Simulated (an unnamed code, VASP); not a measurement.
# KRbF2: VASP beside the unnamed code

```
K Rb F
1.0
     1.91330    1.10465    6.28113
    -1.91330    1.10465    6.28113
     0.00000   -2.20929    6.28113
K Rb F
1 1 2
Direct
  0.00000 0.00000 0.00000
  0.50000 0.50000 0.50000
  0.25488 0.25488 0.25488
  0.74512 0.74512 0.74512
```

Alike in both runs: task single point; functional r2SCAN; k mesh 6 × 6 × 6; no spin polarisation.

|  | VASP | unnamed code |
| --- | --- | --- |
| version | VASP 6.6.1 | unnamed code |
| potentials or method | VASP PAW PBE potentials, release 64 (K_sv, Rb_sv, F) | plane waves, PAW |
| plane-wave cutoff (eV) | 520 | 500 |
| occupations | gaussian, width 0.01 eV | fixed |
| valence electrons in the cell | 32 | 32 |

|  | VASP | unnamed code | unnamed code less VASP |
| --- | --- | --- | --- |
| gap on the k mesh at the Fermi level (eV) | 6.79 | 6.80 | +0.003 |
| pressure (GPa) | 1.1 | 1.1 | 0.00 |
| rms of the force components (eV/Å) | 0.007 | 0.007 | -0.0002 |

VASP's potentials were made for PBE, not for r2SCAN. Atom by atom the forces differ by 0.000 eV/Å (rms over components).

Cost of the runs:

|  | VASP | unnamed code |
| --- | --- | --- |
| wall time | not given | 4.3 s |
| run on | 1 core | 2 threads |
| processor | Intel Xeon Platinum 8488C (Sapphire Rapids) | Arm Neoverse V1 |
| launch command | `mpirun -np 1 vasp_std > vasp.out` | `dft run input.yaml --threads 2 --pin off --max-ram 2764MiB --backend cpu --events-out ev --progress --plain --runs-dir out` |

Each run was timed once on a shared host, so it is rough. A time includes anything else that the run computed. The unnamed code was a development build.
